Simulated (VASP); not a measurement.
Runs of VASP 6.6.1 on HgPd. The structure is that of space group F-43m (No. 216), or close to it. The cells are those of the table. 

```csv
task,cell,gap on the mesh (eV),pressure (GPa)
relaxation of cell and atoms,"relaxed from a = 3.882 Å, angles 60.0°, 2 atoms",-,0.0
single point,"a = 3.790 Å, angles 60.0°, 2 atoms",-,62.4
relaxation of cell and atoms,"relaxed to 60 GPa from a = 3.882 Å, angles 60.0°, 2 atoms",-,60.0
relaxation of cell and atoms,"relaxed to 20 GPa from a = 3.882 Å, angles 60.0°, 2 atoms",none,20.1
single point,"a = 4.366 Å, angles 60.0°, 2 atoms",-,(a)
single point,"a = 4.035 Å, angles 60.0°, 2 atoms",none,21.1
relaxation of cell and atoms,"relaxed to 40 GPa from a = 3.882 Å, angles 60.0°, 2 atoms",-,40.0
single point,"a = 3.887 Å, angles 60.0°, 2 atoms",-,41.8
```

Alike in all rows: level PBE; potentials or basis VASP PAW PBE potentials, release 64 (Hg, Pd); no spin polarisation; k mesh 7 × 7 × 7; cutoff (eV) 500; smearing fermi-dirac 0.1 eV.

Task: Estimate the missing entries.

Result: (a) 0.4.

Caveats: spin-orbit coupling is left out, which moves the levels of the heavy elements; the cell stands under pressure (at least some runs); the cell is relaxed towards a set pressure, so the run minimises the enthalpy, not the energy (at least some runs).

A k mesh can miss the band edges, and the runs leave out spin-orbit coupling on Hg, Pd.

A gap of «none» marks levels without a gap at the run's occupations.

Wall-clock times with 2 atoms in the input: PBE single point (4 runs), 16 to 20 s each; PBE cell relaxation (4 runs), 48 to 67 s each. They ran on one MPI rank of Intel Xeon Platinum 8259CL (Skylake/Cascade Lake). Launch command: `mpirun -np 1 vasp_std > vasp.out`. This isn't a like-for-like benchmark. The hosts were shared, so the times are rough.
